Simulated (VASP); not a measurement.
Set up this calculation in VASP 6.6.1, as the native input.

```
Task                   : relaxation of cell and atoms
Functional             : PBE
Potentials or basis    : VASP PAW PBE potentials, release 64 (Na_pv, B)
Cutoff                 : 500 eV
k mesh                 : 4 × 4 × 5
Occupations            : gaussian, width 0.2 eV
Spin                   : no spin polarisation
Dipole correction      : no
Further INCAR settings : ALGO = Normal; EDIFF = 1e-07; IBRION = 2; EDIFFG = -0.08; NSW = 36; ISIF = 3
```

The structure of NaB4 lies in POSCAR:

```
NaB4
1.0
    2.9782498500     -3.2349115300      0.0000000000
    2.9782498500      3.2349115300      0.0000000000
    0.0000000000      0.0000000000      3.2875908700
Na B
1 4
Direct
    0.0000000000      0.0000000000      0.5000000000
    0.3192986300      0.6807013700      0.5000000000
    0.6807013700      0.3192986300      0.5000000000
    0.5000000000      0.5000000000      0.2876722700
    0.5000000000      0.5000000000      0.7123277300
```

The cell was generated, and may not be a known phase.

These files were run (other wordings do the same):

INCAR

```
SYSTEM = NaB4
PREC = Accurate ; ENCUT = 500
EDIFF = 1E-7 ; ISMEAR = 0
SIGMA = 0.2 ; LREAL = .False.
LASPH = .True. ; NELM = 120
ALGO = Normal ; ISIF = 3
LWAVE = .False. ; LCHARG = .False.
GGA = PE ; IBRION = 2
NSW = 36 ; EDIFFG = -0.08
GGA_COMPAT = .False. ; NELMIN = 4
```

KPOINTS

```
regular mesh
0
Gamma
  4 4 5
  0 0 0
```

Potentials or basis: VASP PAW PBE potentials, release 64 (Na_pv, B).

Launch:

```sh
$ cat potpaw_PBE.64/Na_pv/POTCAR potpaw_PBE.64/B/POTCAR > POTCAR
$ mpirun -np 1 vasp_std > vasp.out
```

It gave:

| Property | Result |
| --- | --- |
| Relaxed volume | 11.70 Å³/atom |
| Relaxed cell | a = 4.707 Å, b = 4.707 Å, c = 3.185 Å, α = 90.00°, β = 90.00°, γ = 123.97° |
| Space group after relaxing (to 0.1 Å) | Cmmm (No. 65) |
| Pressure after relaxing | -0.1 GPa |
| Largest force after relaxing | 0.026 eV/Å |
| Band gap on the k mesh | zero (an odd number of electrons rules out a gap without spin polarisation) |

Caveat: the k points lie up to 0.40 Å⁻¹ apart in the final cell, too coarse for converged energies and pressures of a metal; an odd number of electrons without spin polarisation forces a metal; a magnetic or distorted state may lie lower.

Wall time 6.8 min on 1 thread of Intel Xeon 8259CL (shared host), peak memory 0.17 GiB.
